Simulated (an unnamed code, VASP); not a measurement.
## Lu in VASP and in the unnamed code

The input INCAR:

```
SYSTEM = Lu
  ALGO = Normal
  EDIFF = 1E-6
  ENCUT = 520
  GGA = PE
  ISIF = 2
  ISMEAR = 0
  LASPH = .True.
  LCHARG = .False.
  LREAL = .False.
  LWAVE = .False.
  NBANDS = 18
  NELM = 60
  PREC = Accurate
  SIGMA = 0.1
```

Contents of KPOINTS:

```
k-points
0
Gamma
  6 6 6
  0 0 0
```

The input POSCAR:

```
Lu
1.0
    3.2485744000      0.0000000000      0.0000000000
    0.0000000000      3.2485744000      0.0000000000
    0.0000000000      0.0000000000      3.2485744000
Lu
1
Direct
    0.0000000000      0.0000000000      0.0000000000
```

Input for the unnamed code:

```yaml
crystal:
  lattice:
    - [3.2485744, 0.0, 0.0]
    - [0.0, 3.2485744, 0.0]
    - [0.0, 0.0, 3.2485744]
  atoms:
    - { symbol: Lu, position: [0.0, 0.0, 0.0] }
basis:
  ecutwfc: 420
kpoints:
  mp_grid: { grid: [6, 6, 6] }
hamiltonian:
  xc: pbe
scf:
  occupations: { method: gaussian, width: 0.1 }
  lower_state_search: "off"
output:
  forces: true
  stress: true
  eigenvalues: true
```

Alike in both runs: task single point; functional PBE; k mesh 6 × 6 × 6; occupations gaussian, width 0.1 eV; no spin polarisation.

|  | VASP | unnamed code |
| --- | --- | --- |
| version | VASP 6.6.1 | unnamed code |
| potentials or method | VASP PAW PBE potentials, release 64 (Lu) | scalar-relativistic, plane waves, PAW |
| plane-wave cutoff (eV) | 520 | 420 |
| valence electrons in the cell | 25 | 25 |

```csv
,VASP,unnamed code,unnamed code less VASP
gap on the k mesh at the Fermi level (eV),none,none,-
pressure (GPa),-0.4,-0.5,-0.10
```

A gap of «none» marks a metal or a gap that the smearing closes.

Spin-orbit coupling is off throughout.

Run times:

- unnamed code: 1.2 s of wall time on 1 thread of an Intel Xeon at 2.7 GHz, started by `dft run input.yaml --threads 1 --pin off --max-ram 2560MiB --backend cpu --events-out ev --progress --plain --runs-dir out`.

Each time is that of a single run on a host shared with other jobs, which can slow it. A run may also have computed things that aren't shown. The unnamed code was a development build. These times show the scale of the cost.
